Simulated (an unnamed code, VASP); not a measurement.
**Zr: VASP beside the unnamed code**

File INCAR:

```
SYSTEM = Zr
PREC     = Accurate       ! precision mode
ENCUT    = 520            ! plane-wave cutoff, eV
EDIFF    = 1E-7           ! SCF threshold, eV
ISMEAR   = -1             ! smearing method
SIGMA    = 0.05           ! smearing width, eV
LREAL    = .False.        ! projectors in reciprocal space
LASPH    = .True.         ! aspherical terms in the spheres
NELM     = 150            ! most SCF steps
ALGO     = Normal         ! electronic algorithm
ISIF     = 2              ! what is computed and relaxed
LWAVE    = .False.        ! write WAVECAR
LCHARG   = .False.        ! write CHGCAR
MAGMOM   = 0 0 1 0 0 1    ! initial moments
LORBIT   = 11             ! projections on sites
LSORBIT  = .True.         ! spin-orbit coupling
GGA_COMPAT= .False.      
LORBMOM  = .True.       
LMAXMIX  = 4              ! l up to which the mixer works
GGA      = B5             ! functional
ALDAX    = 1.0          
AGGAX    = 1.0          
AGGAC    = 1.0          
ALDAC    = 0.0          
NBANDS   = 36             ! bands
```

Contents of KPOINTS:

```
regular mesh
0
Gamma
  11 11 6
  0 0 0
```

File POSCAR:

```
Zr
1.0
    3.2691499476      0.0000000000      0.0000000000
   -1.6345749738      2.8311669034      0.0000000000
    0.0000000000      0.0000000000      5.2206534148
Zr
2
Direct
    0.3333333333      0.6666666667      0.2500000000
    0.6666666667      0.3333333333      0.7500000000
```

Input for the unnamed code:

```yaml
crystal:
  lattice:
    - [3.2691499476, 0.0, 0.0]
    - [-1.6345749738, 2.8311669034, 0.0]
    - [0.0, 0.0, 5.2206534148]
  atoms:
    - { symbol: Zr, position: [0.3333333333, 0.6666666667, 0.25], spin: 1.0, spin_axis: [0, 0, 1] }
    - { symbol: Zr, position: [0.6666666667, 0.3333333333, 0.75], spin: 1.0, spin_axis: [0, 0, 1] }
hamiltonian:
  xc: blyp
  pseudopotentials:
    kind: paw_fr
    paw:
      Zr: "pseudopotentials/Zr.paw"
basis:
  ecutwfc: 420
  fft_grid_basis: typed
kpoints:
  mp_grid: { grid: [11, 11, 6], shift: [0, 0, 0] }
magnetization:
  noncollinear: true
  spin_orbit: true
scf:
  occupations: { method: fermi_dirac, width: 0.05 }
```

Alike in both runs: task single point; functional BLYP; k mesh 11 × 11 × 6; occupations fermi-dirac, width 0.05 eV; non-collinear spin, spin-orbit coupling.

```csv
,VASP,unnamed code
version,VASP 6.6.1,unnamed code
potentials or method,"VASP PAW PBE potentials, release 64 (Zr_sv)","plane waves (420 eV) with PAW, fully relativistic with spin-orbit coupling"
plane-wave cutoff (eV),520,420
valence electrons in the cell,24,24
```

```csv
,VASP,unnamed code,unnamed code less VASP
net moment per atom (μB),0.00,0.00,0.000
```

VASP's potentials were made for PBE, not for BLYP. The unnamed code's warnings: seeded moment not kept.
